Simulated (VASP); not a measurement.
Write the native input for VASP 6.6.1 that does the following.

```
Task                   : single point
Functional             : PBEsol
Potentials or basis    : VASP PAW PBE potentials, release 64 (Ac, Sb)
Cutoff                 : 520 eV
k mesh                 : 6 × 6 × 6
Occupations            : gaussian, width 0.05 eV
Spin                   : no spin polarisation
Dipole correction      : no
Further INCAR settings : ALGO = Normal; EDIFF = 1e-06; NBANDS = 24
```

The structure of AcSb lies in POSCAR:

```
AcSb
1.0
    5.6761557739      0.0000000000      0.0000000000
   -2.8380778869      4.9156950960      0.0000000000
    0.0000000000      0.0000000000      6.6548490558
Ac Sb
2 2
Direct
    0.6666666667      0.3333333333      0.0626023532
    0.3333333333      0.6666666667      0.5626023532
    0.6666666667      0.3333333333      0.5625976468
    0.3333333333      0.6666666667      0.0625976468
```

These files were run (other wordings do the same):

INCAR

```
SYSTEM = AcSb
  PREC = Accurate
  ENCUT = 520
  EDIFF = 1E-6
  ISMEAR = 0
  SIGMA = 0.05
  LREAL = .FALSE.
  LASPH = .TRUE.
  NELM = 100
  ALGO = Normal
  ISIF = 2
  LWAVE = .FALSE.
  LCHARG = .FALSE.
  GGA = PS
  NBANDS = 24
```

KPOINTS

```
Automatic mesh
0
G
  6 6 6
  0 0 0
```

Potentials or basis: VASP PAW PBE potentials, release 64 (Ac, Sb).

The run is started by

```bash
$ cat potpaw_PBE.64/Ac/POTCAR potpaw_PBE.64/Sb/POTCAR > POTCAR
$ mpirun -np 1 vasp_std > vasp.out
```

It gave:

| Quantity | Value |
| --- | --- |
| Pressure | -0.1 GPa |
| Band gap on the k mesh | zero (bands 16 and 17 overlap by 0.02 eV) |

Caveat: the PAW data sets were made with another functional, which shifts forces and pressure a little; spin-orbit coupling is left out, which moves the levels of the heavy elements.

Run time: 82 s on 1 thread of Intel(R) Xeon(R) 6975P-C (Granite Rapids), with other jobs on the host, peak memory 0.37 GiB.
